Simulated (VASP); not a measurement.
Wanted: the native input for a VASP 6.6.1 run.

| Property | Result |
| --- | --- |
| Task | single point |
| Functional | PBE |
| Potentials or basis | VASP PAW PBE potentials, release 64 (Li_sv, Y_sv) |
| Cutoff | 750 eV |
| k mesh | 5 × 5 × 5 |
| Occupations | methfessel-paxton, width 0.1 eV |
| Spin | no spin polarisation |
| Dipole correction | no |
| Further INCAR settings | ALGO = Normal; EDIFF = 1e-06; NBANDS = 26 |

The structure of LiY3 lies in POSCAR:

```
LiY3
1.0
    4.1142182645      0.0000000000      0.0000000000
    0.0000000000      4.1142182645      0.0000000000
    0.0000000000      0.0000000000      4.1142182645
Li Y
1 3
Direct
    0.0000000000      0.0000000000      0.0000000000
    0.0000000000      0.5000000000      0.5000000000
    0.5000000000      0.0000000000      0.5000000000
    0.5000000000      0.5000000000      0.0000000000
```

One way to write it, as run:

INCAR

```
SYSTEM = LiY3
PREC     = Accurate       ! precision mode
ENCUT    = 750            ! plane-wave cutoff, eV
EDIFF    = 1E-6           ! SCF threshold, eV
ISMEAR   = 1              ! smearing method
SIGMA    = 0.1            ! smearing width, eV
LREAL    = .False.        ! projectors in reciprocal space
LASPH    = .True.         ! aspherical terms in the spheres
NELM     = 120            ! most SCF steps
ALGO     = Normal         ! electronic algorithm
ISIF     = 2              ! what is computed and relaxed
LWAVE    = .False.        ! write WAVECAR
LCHARG   = .False.        ! write CHGCAR
GGA      = PE             ! functional
NBANDS   = 26             ! bands
GGA_COMPAT= .False.
```

KPOINTS

```
Automatic mesh
0
Gamma
  5 5 5
  0 0 0
```

Potentials or basis: VASP PAW PBE potentials, release 64 (Li_sv, Y_sv).

Command:

```console
$ cat potpaw_PBE.64/Li_sv/POTCAR potpaw_PBE.64/Y_sv/POTCAR > POTCAR
$ mpirun -np 1 vasp_std > vasp.out
```

It gave:

```json
{
 "Pressure": "39.7 GPa",
 "Band gap on the k mesh": "zero (bands 18 and 19 overlap by 2.19 eV)"
}
```

Caveat: the cell stands under pressure.

Run time: 38 s on 1 thread of Intel Xeon 8481C, with other jobs on the host, peak memory 0.27 GiB.
